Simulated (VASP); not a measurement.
# Li2S (Fm-3m) in VASP: notebook, part 2 of 2

VASP 6.6.1.

## Step 4: Single point, PBE

Input file INCAR:

```
SYSTEM = Li2S
ALGO = Normal ; EDIFF = 1E-6
ENCUT = 750 ; GGA = PE
GGA_COMPAT = .FALSE. ; ISIF = 2
ISMEAR = 0 ; LASPH = .TRUE.
LCHARG = .TRUE. ; LELF = .TRUE.
LREAL = .FALSE. ; LVHAR = .TRUE.
LWAVE = .FALSE. ; NBANDS = 13
NELM = 120 ; PREC = Accurate
SIGMA = 0.01
```

Input file KPOINTS:

```
k-points
0
G
  4 4 4
  0 0 0
```

Input file POSCAR:

```
Li2S
1.0
    0.0000000000      2.8452943747      2.8452943747
    2.8452943747      0.0000000000      2.8452943747
    2.8452943747      2.8452943747      0.0000000000
Li S
2 1
Direct
    0.2500000000      0.2500000000      0.2500000000
    0.7500000000      0.7500000000      0.7500000000
    0.0000000000      0.0000000000      0.0000000000
```

Potentials or basis: VASP PAW PBE potentials, release 64 (Li_sv, S).

The run is started by

```console
$ cat potpaw_PBE.64/Li_sv/POTCAR potpaw_PBE.64/S/POTCAR > POTCAR
$ mpirun -np 1 vasp_std > vasp.out
```

OUTCAR:

```text
SYSTEM = Li2S
   EDIFF = 1E-6
   ENCUT = 750
   GGA = PE
   ISIF = 2
   ISMEAR = 0
   LASPH = .TRUE.
   LREAL = .FALSE.
   NELM = 120
   PREC = Accurate

 ion  position               nearest neighbor table
   1  0.250  0.250  0.250-   3 2.46   3 2.46   3 2.46   3 2.46
   2  0.750  0.750  0.750-   3 2.46   3 2.46   3 2.46   3 2.46
   3  0.000  0.000  0.000-   2 2.46   2 2.46   2 2.46   1 2.46   2 2.46   1 2.46   1 2.46   1 2.46

  LATTYP: Found a face centered cubic cell.
 ALAT       =     5.6905887494

  Lattice vectors:

 A1 = (   0.0000000000,   2.8452943747,   2.8452943747)
 A2 = (   2.8452943747,   0.0000000000,   2.8452943747)
 A3 = (   2.8452943747,   2.8452943747,   0.0000000000)

Analysis of symmetry for initial positions (statically):
=====================================================================
 Subroutine PRICEL returns:
 Original cell was already a primitive cell.

 Routine SETGRP: Setting up the symmetry group for a
 face centered cubic supercell.

 Subroutine GETGRP returns: Found 48 space group operations
 (whereof 48 operations were pure point group operations)
 out of a pool of 48 trial point group operations.

The static configuration has the point symmetry O_h .

Analysis of symmetry for dynamics (positions and initial velocities):
=====================================================================
 Subroutine PRICEL returns:
 Original cell was already a primitive cell.

 Routine SETGRP: Setting up the symmetry group for a
 face centered cubic supercell.

 Subroutine GETGRP returns: Found 48 space group operations
 (whereof 48 operations were pure point group operations)
 out of a pool of 48 trial point group operations.

The dynamic configuration has the point symmetry O_h .

 Subroutine INISYM returns: Found 48 space group operations
 (whereof 48 operations are pure point group operations),
 and found     1 'primitive' translations

----------------------------------------------------------------------------------------

                                     Primitive cell

  volume of cell :      46.0693

  direct lattice vectors                    reciprocal lattice vectors
     0.000000000  2.845294375  2.845294375    -0.175728742  0.175728742  0.175728742
     2.845294375  0.000000000  2.845294375     0.175728742 -0.175728742  0.175728742
     2.845294375  2.845294375  0.000000000     0.175728742  0.175728742 -0.175728742

  length of vectors
     4.023853894  4.023853894  4.023853894     0.304371109  0.304371109  0.304371109

  position of ions in fractional coordinates (direct lattice)
     0.250000000  0.250000000  0.250000000
     0.750000000  0.750000000  0.750000000
     0.000000000  0.000000000  0.000000000

  ion indices of the primitive-cell ions
   primitive index   ion index
                 1           1
                 2           2
                 3           3

----------------------------------------------------------------------------------------

 KPOINTS: k-points

Automatic generation of k-mesh.
 Grid dimensions read from file:
 generate k-points for:    4    4    4

 Generating k-lattice:
[... 25 lines left out ...]
  0.500000  0.500000  0.000000      3.000000
 -0.250000  0.500000  0.250000      6.000000
   k-points           NKPTS =      8   k-points in BZ     NKDIM =      8   number of bands    NBANDS=     13
   number of dos      NEDOS =    301   number of ions     NIONS =      3
   total plane-waves  NPLWV =  46656
   dimension x,y,z NGX =    36 NGY =   36 NGZ =   36
   dimension x,y,z NGXF=    72 NGYF=   72 NGZF=   72
   ions per type =               2   1
   NGX,Y,Z   is equivalent  to a cutoff of  14.87, 14.87, 14.87 a.u.
   NGXF,Y,Z  is equivalent  to a cutoff of  29.75, 29.75, 29.75 a.u.
 SYSTEM =  Li2S
   PREC   = accura    normal or accurate (medium, high low for compatibility)
   ISTART =      0    job   : 0-new  1-cont  2-samecut
   ICHARG =      2    charge: 1-file 2-atom 10-const
   ISPIN  =      1    spin polarized calculation?
   LNONCOLLINEAR =      F non collinear calculations
   LSORBIT =      F    spin-orbit coupling
   LASPH  =      T    aspherical Exc in radial PAW
   ENCUT  =  750.0 eV  55.12 Ry    7.42 a.u.   8.99  8.99  8.99*2*pi/ulx,y,z
   NELM   =    120;   NELMIN=  2; NELMDL= -5     # of ELM steps
   EDIFF  = 0.1E-05   stopping-criterion for ELM
   LREAL  =      F    real-space projection
   EDIFFG = 0.1E-04   stopping-criterion for IOM
   NSW    =      0    number of steps for IOM
   IBRION =     -1    ionic relax: 0-MD 1-quasi-New 2-CG
   NFREE  =      0    steps in history (QN), initial steepest desc. (CG)
   ISIF   =      2    stress and relaxation
   ISYM   =      2    0-nonsym 1-usesym 2-fastsym
   POTIM  = 0.5000    time-step for ionic-motion
   TEBEG  =    0.0;   TEEND  =   0.0 temperature during run
   PSTRESS=    0.0 pullay stress
   NELECT =      12.0000    total number of electrons
   NUPDOWN=      -1.0000    fix difference up-down
   EMIN   =  10.00;   EMAX   =-10.00  energy-range for DOS
   EFERMI =   0.00;   METHOD = LEGACY
   ISMEAR =     0;   SIGMA  =   0.01  broadening in eV -4-tet -1-fermi 0-gaus
   EFERMI_NEDOS =   21; number of points for ismear=-14 and -15
   IALGO  =     38    algorithm
   IMIX   =      4    mixing-type and parameters
     AMIX     =   0.40;   BMIX     =  1.00
     AMIX_MAG =   1.60;   BMIX_MAG =  1.00
  volume/ion in A,a.u.               =      15.36       103.63
  Fermi-wavevector in a.u.,A,eV,Ry     =   1.045518  1.975742 14.872626  1.093107
  Thomas-Fermi vector in A             =   2.180317
   LORBIT       =      0    0 simple, 1 ext, 2 COOP (PROOUT), +10 PAW based schemes
   GGA     = PE    functional components
   LHFCALC =     F    Hartree Fock is set to
   AEXX    =    0.0000 exact exchange contribution
   IVDW    =     0    specifies the selected vdW correction
   LEPSILON=     F    determine dielectric tensor
   LRPA    =     F    only Hartree local field effects (RPA)
 non-spin polarized calculation
 Gauss-broadening in eV      SIGMA  =   0.01
  energy-cutoff  :      750.00
  volume of cell :       46.07
 maximum number of plane-waves:      2180
   NGX = 17   NGY = 17   NGZ = 17

 number of electron      11.9999998 magnetization

 Free energy of the ion-electron system (eV)
  ---------------------------------------------------
  ext. energy  EPLUGINS =         0.00000000
  ---------------------------------------------------
  free energy    TOTEN  =       -11.98652837 eV

  energy without entropy =      -11.98652837  energy(sigma->0) =      -11.98652837

 E-fermi :   1.5901     XC(G=0):  -8.5198

 val. band max:        1.4935413981   @ k =   0.0000   0.0000   0.0000
 cond. band min:       4.8773377881   @ k =   0.5000   0.5000   0.0000
 fundamental gap:      3.3837963900
 Fermi energy:         1.5900601369

 k-point     1 :       0.0000    0.0000    0.0000
  band No.  band energies     occupation
      1     -42.6800      2.00000
      2     -42.6368      2.00000
      3      -9.5409      2.00000
      4       1.4935      2.00000
      5       1.4935      2.00000
      6       1.4935      2.00000
      7       5.7806      0.00000
      8       7.7211      0.00000
      9       7.7211      0.00000
     10       7.7211      0.00000
     11      12.6800      0.00000
     12      12.6800      0.00000
     13      13.9364      0.00000
[... 98 lines left out ...]
  band No.  band energies     occupation
      1     -42.6573      2.00000
      2     -42.6573      2.00000
      3      -8.9654      2.00000
      4      -0.3407      2.00000
      5      -0.3407      2.00000
      6      -0.2741      2.00000
      7       6.9735      0.00000
      8       8.7937      0.00000
      9      10.3947      0.00000
     10      10.3947      0.00000
     11      13.4393      0.00000
     12      13.4393      0.00000
     13      14.1524      0.00000

------------------------ aborting loop because EDIFF is reached ----------------------------------------

  FORCE on cell =-STRESS in cart. coord.  units (eV):
  Direction    XX          YY          ZZ          XY          YZ          ZX
  --------------------------------------------------------------------------------------
  -------------------------------------------------------------------------------------
  Total        0.0719660      0.0719660      0.0719660     -0.0000000     -0.0000000      0.0000000
  in kB        2.5028013      2.5028013      2.5028013     -0.0000000     -0.0000000      0.0000000
  external PRESSURE =       2.5028013 kB  Pullay stress =       0.0000000 kB

 VOLUME and BASIS-vectors are now :
 -----------------------------------------------------------------------------
  energy-cutoff  :      750.00
  volume of cell :       46.07
      direct lattice vectors                 reciprocal lattice vectors
     0.000000000  2.845294375  2.845294375    -0.175728742  0.175728742  0.175728742
     2.845294375  0.000000000  2.845294375     0.175728742 -0.175728742  0.175728742
     2.845294375  2.845294375  0.000000000     0.175728742  0.175728742 -0.175728742

 POSITION                                       TOTAL-FORCE (eV/Angst)
 -----------------------------------------------------------------------------------
      1.42265      1.42265      1.42265        -0.000000     -0.000000      0.000000
      4.26794      4.26794      4.26794         0.000000      0.000000     -0.000000
      0.00000      0.00000      0.00000        -0.000000     -0.000000      0.000000
 -----------------------------------------------------------------------------------
    total drift:                                0.000000      0.000000      0.000000

  FREE ENERGIE OF THE ION-ELECTRON SYSTEM (eV)
  ---------------------------------------------------
  free  energy   TOTEN  =       -11.9865283729 eV

  energy  without entropy=      -11.9865283729  energy(sigma->0) =      -11.98652837
```

OSZICAR:

```text
N       E                     dE             d eps       ncg     rms          rms(c)
DAV:   1     0.508892595486E+02    0.50889E+02   -0.68215E+03   208   0.117E+03
DAV:   2    -0.418469355651E+01   -0.55074E+02   -0.52682E+02   256   0.221E+02
DAV:   3    -0.120950794159E+02   -0.79104E+01   -0.78612E+01   400   0.515E+01
DAV:   4    -0.122870369232E+02   -0.19196E+00   -0.19192E+00   277   0.111E+01
DAV:   5    -0.122922320308E+02   -0.51951E-02   -0.51947E-02   347   0.138E+00    0.388E+00
DAV:   6    -0.119916156842E+02    0.30062E+00   -0.51036E-01   241   0.284E+00    0.291E+00
DAV:   7    -0.119758493239E+02    0.15766E-01   -0.14166E-01   298   0.167E+00    0.184E+00
DAV:   8    -0.119870365149E+02   -0.11187E-01   -0.28226E-02   270   0.947E-01    0.873E-01
DAV:   9    -0.119863111672E+02    0.72535E-03   -0.96693E-04   272   0.174E-01    0.482E-01
DAV:  10    -0.119865592779E+02   -0.24811E-03   -0.14452E-03   233   0.183E-01    0.286E-01
DAV:  11    -0.119865245327E+02    0.34745E-04   -0.10505E-04   295   0.618E-02    0.890E-02
DAV:  12    -0.119865259527E+02   -0.14199E-05   -0.49627E-06   268   0.145E-02    0.409E-02
DAV:  13    -0.119865283332E+02   -0.23806E-05   -0.61304E-06   259   0.121E-02    0.335E-03
DAV:  14    -0.119865283729E+02   -0.39704E-07   -0.16669E-07   147   0.362E-03
   1 F= -.11986528E+02 E0= -.11986528E+02  d E =-.920529E-44
```

Run time: 23 s. Hardware: 1 thread of Intel Xeon 8259CL, shared host; peak memory 0.19 GiB.

Results:

```yaml
Free_energy: -11.9865 eV
Pressure: 0.3 GPa
Band_gap_on_the_k_mesh: 3.38 eV, indirect (least direct gap 4.29 eV)
```

Levels at points of the mesh, in eV from the valence-band top:
```
           k point  band 2  band 3  band 4  band 5  band 6  band 7  band 8  band 9  band 10  band 11
(0.00, 0.00, 0.00)  -44.13  -11.03    0.00    0.00    0.00    4.29    6.23    6.23     6.23    11.19
(0.50, 0.00, 0.00)  -44.15  -10.60   -2.89   -0.51   -0.51    6.12    6.57    6.57     8.43    12.83
(0.50, 0.50, 0.00)  -44.14  -10.47   -2.18   -1.43   -1.43    3.38    7.09   11.12    11.12    12.14
```

Caveat: the k points lie up to 0.48 Å⁻¹ apart. A hybrid or GW would open this gap; PBE tends to underestimate it.

## Step 5: Single point, r2SCAN

POSCAR is that of step 4.

Input file INCAR.step1:

```
PREC = Accurate ; ENCUT = 830
ISMEAR = 0 ; SIGMA = 0.01
LREAL = False ; LASPH = True
NELM = 120 ; NBANDS = 13
GGA = PE ; ALGO = Normal
EDIFF = 1E-5 ; LWAVE = True
LCHARG = False ; GGA_COMPAT = False
```

Input file INCAR.step2:

```
PREC = Accurate ; ENCUT = 830
EDIFF = 1E-6 ; ISMEAR = 0
SIGMA = 0.01 ; LREAL = False
LASPH = True ; NELM = 120
ALGO = Normal ; ISIF = 2
LWAVE = False ; LCHARG = False
METAGGA = R2SCAN ; LMIXTAU = True
NBANDS = 13 ; ISTART = 1
GGA_COMPAT = False
```

Input file KPOINTS:

```
regular mesh
0
Gamma
  4 4 4
```

The run is started by

```console
$ cat potpaw_PBE.64/Li_sv/POTCAR potpaw_PBE.64/S/POTCAR > POTCAR
$ cp INCAR.step1 INCAR
$ mpirun -np 1 vasp_std > vasp.out
$ cp INCAR.step2 INCAR
$ mpirun -np 1 vasp_std > vasp.out
```

Wall time 1.8 min (1 thread of Intel Xeon 8259CL, shared host); peak memory 0.25 GiB.

It converged, with:

- Free energy: -17.3774 eV
- Pressure: -0.2 GPa
- Band gap on the k mesh: 3.85 eV, indirect (least direct gap 5.05 eV)

Levels at points of the mesh, in eV from the valence-band top:
| k point | band 3 | band 4 | band 5 | band 6 | band 7 | band 8 | band 9 | band 10 |
| --- | --- | --- | --- | --- | --- | --- | --- | --- |
| (0.00, 0.00, 0.00) | -11.49 | 0.00 | 0.00 | 0.00 | 5.05 | 6.90 | 6.90 | 6.90 |
| (0.50, 0.00, 0.00) | -11.04 | -2.89 | -0.51 | -0.51 | 6.97 | 7.19 | 7.19 | 9.13 |
| (0.50, 0.50, 0.00) | -10.92 | -2.16 | -1.44 | -1.44 | 3.85 | 7.89 | 12.16 | 12.16 |

Caveat: the k points lie up to 0.48 Å⁻¹ apart; the PAW data sets were made with another functional, which shifts forces and pressure a little. r2SCAN opens gaps a little over a GGA but as a rule still falls short of measured ones.

## Step 6: Single point, PBE

Input file INCAR:

```
SYSTEM = Li2S
PREC = Accurate
ENCUT = 750
EDIFF = 1E-6
ISMEAR = 0
SIGMA = 0.01
LREAL = .False.
LASPH = .True.
NELM = 120
ALGO = Normal
ISIF = 2
LWAVE = .False.
LCHARG = .False.
GGA = PE
NBANDS = 13
GGA_COMPAT = .False.
```

Input file KPOINTS:

```
regular mesh
0
Gamma
  8 8 8
  0 0 0
```

POSCAR is that of step 5.

Potentials or basis: VASP PAW PBE potentials, release 64 (Li_sv, S).

The run is started by

```console
$ cat potpaw_PBE.64/Li_sv/POTCAR potpaw_PBE.64/S/POTCAR > POTCAR
$ mpirun -np 1 vasp_std > vasp.out
```

OUTCAR:

```text
SYSTEM = Li2S
   PREC = Accurate
   ENCUT = 750
   EDIFF = 1E-6
   ISMEAR = 0
   LREAL = .False.
   LASPH = .True.
   NELM = 120
   ISIF = 2
   GGA = PE

 ion  position               nearest neighbor table
   1  0.250  0.250  0.250-   3 2.46   3 2.46   3 2.46   3 2.46
   2  0.750  0.750  0.750-   3 2.46   3 2.46   3 2.46   3 2.46
   3  0.000  0.000  0.000-   2 2.46   2 2.46   2 2.46   1 2.46   2 2.46   1 2.46   1 2.46   1 2.46

  LATTYP: Found a face centered cubic cell.
 ALAT       =     5.6905887494

  Lattice vectors:

 A1 = (   0.0000000000,   2.8452943747,   2.8452943747)
[... 575 lines left out ...]
  Direction    XX          YY          ZZ          XY          YZ          ZX
  --------------------------------------------------------------------------------------
  -------------------------------------------------------------------------------------
  Total        0.0570210      0.0570210      0.0570210     -0.0000000     -0.0000000      0.0000000
  in kB        1.9830506      1.9830506      1.9830506     -0.0000000     -0.0000000      0.0000000
  external PRESSURE =       1.9830506 kB  Pullay stress =       0.0000000 kB

 VOLUME and BASIS-vectors are now :
 -----------------------------------------------------------------------------
  energy-cutoff  :      750.00
  volume of cell :       46.07
      direct lattice vectors                 reciprocal lattice vectors
     0.000000000  2.845294375  2.845294375    -0.175728742  0.175728742  0.175728742
     2.845294375  0.000000000  2.845294375     0.175728742 -0.175728742  0.175728742
     2.845294375  2.845294375  0.000000000     0.175728742  0.175728742 -0.175728742

 POSITION                                       TOTAL-FORCE (eV/Angst)
 -----------------------------------------------------------------------------------
      1.42265      1.42265      1.42265         0.000000     -0.000000     -0.000000
      4.26794      4.26794      4.26794        -0.000000     -0.000000      0.000000
      0.00000      0.00000      0.00000         0.000000      0.000000      0.000000
 -----------------------------------------------------------------------------------
    total drift:                                0.000000      0.000000      0.000000

  FREE ENERGIE OF THE ION-ELECTRON SYSTEM (eV)
  ---------------------------------------------------
  free  energy   TOTEN  =       -11.9947545943 eV

  energy  without entropy=      -11.9947545943  energy(sigma->0) =      -11.99475459
```

OSZICAR:

```text
N       E                     dE             d eps       ncg     rms          rms(c)
DAV:   1     0.559739972293E+02    0.55974E+02   -0.64823E+03   754   0.114E+03
DAV:   2    -0.406087729947E+01   -0.60035E+02   -0.56750E+02   907   0.230E+02
DAV:   3    -0.120691485447E+02   -0.80083E+01   -0.79581E+01  1441   0.536E+01
DAV:   4    -0.122895447346E+02   -0.22040E+00   -0.22028E+00   968   0.119E+01
DAV:   5    -0.122970784528E+02   -0.75337E-02   -0.75332E-02  1206   0.168E+00    0.388E+00
DAV:   6    -0.119996672868E+02    0.29741E+00   -0.50394E-01   918   0.284E+00    0.290E+00
DAV:   7    -0.119840253025E+02    0.15642E-01   -0.13673E-01  1065   0.166E+00    0.180E+00
DAV:   8    -0.119951445282E+02   -0.11119E-01   -0.28678E-02   977   0.940E-01    0.774E-01
DAV:   9    -0.119945836785E+02    0.56085E-03   -0.92368E-04  1040   0.181E-01    0.474E-01
DAV:  10    -0.119947823187E+02   -0.19864E-03   -0.15356E-03   839   0.192E-01    0.278E-01
DAV:  11    -0.119947523912E+02    0.29928E-04   -0.99153E-05  1093   0.646E-02    0.100E-01
DAV:  12    -0.119947538979E+02   -0.15067E-05   -0.26669E-06   929   0.126E-02    0.737E-02
DAV:  13    -0.119947545620E+02   -0.66406E-06   -0.11216E-05   935   0.164E-02    0.274E-03
DAV:  14    -0.119947545943E+02   -0.32279E-07   -0.49015E-07   668   0.604E-03
   1 F= -.11994755E+02 E0= -.11994755E+02  d E =-.375598E-12
```

stdout:

```text
POSCAR found type information on POSCAR LiS
 POSCAR found :  2 types and       3 ions
 scaLAPACK will be used
 LDA part: xc-table for (Slater+PW92), standard interpolation
 POSCAR, INCAR and KPOINTS ok, starting setup
 FFT: planning ... GRIDC
 FFT: planning ... GRID_SOFT
 FFT: planning ... GRID
 WAVECAR not read
 entering main loop
```

Run time: 48 s. Hardware: 1 thread of Intel Xeon 8259CL, shared host; peak memory 0.2 GiB.

What came out:

| Quantity | Value |
| --- | --- |
| Free energy | -11.9948 eV |
| Pressure | 0.2 GPa |
| Band gap on the k mesh | 3.39 eV, indirect (least direct gap 4.29 eV) |

A k mesh can miss the band edges. A hybrid or GW would open this gap; PBE tends to underestimate it.

## Step 7: The runs side by side

```csv
level,potentials or basis,k mesh,cutoff (eV),gap on the mesh (eV),pressure (GPa)
LDA,"VASP PAW LDA potentials, release 64 (Li_sv, S)",2 × 2 × 2,750,2.97,0.1
PBE,"VASP PAW PBE potentials, release 64 (Li_sv, S)",4 × 4 × 4,750,3.38,0.3
r2SCAN,"VASP PAW PBE potentials, release 64 (Li_sv, S)",4 × 4 × 4,830,3.85,-0.2
PBE,"VASP PAW PBE potentials, release 64 (Li_sv, S)",8 × 8 × 8,750,3.39,0.2
```

Alike in all rows: task single point; no spin polarisation; cell as given; smearing gaussian 0.01 eV.

Caveats: some runs use coarse meshes; the PAW data sets were made with another functional, which shifts forces and pressure a little (some runs).

Total energies depend on the potentials used, so only differences within one code and one set of settings carry meaning.
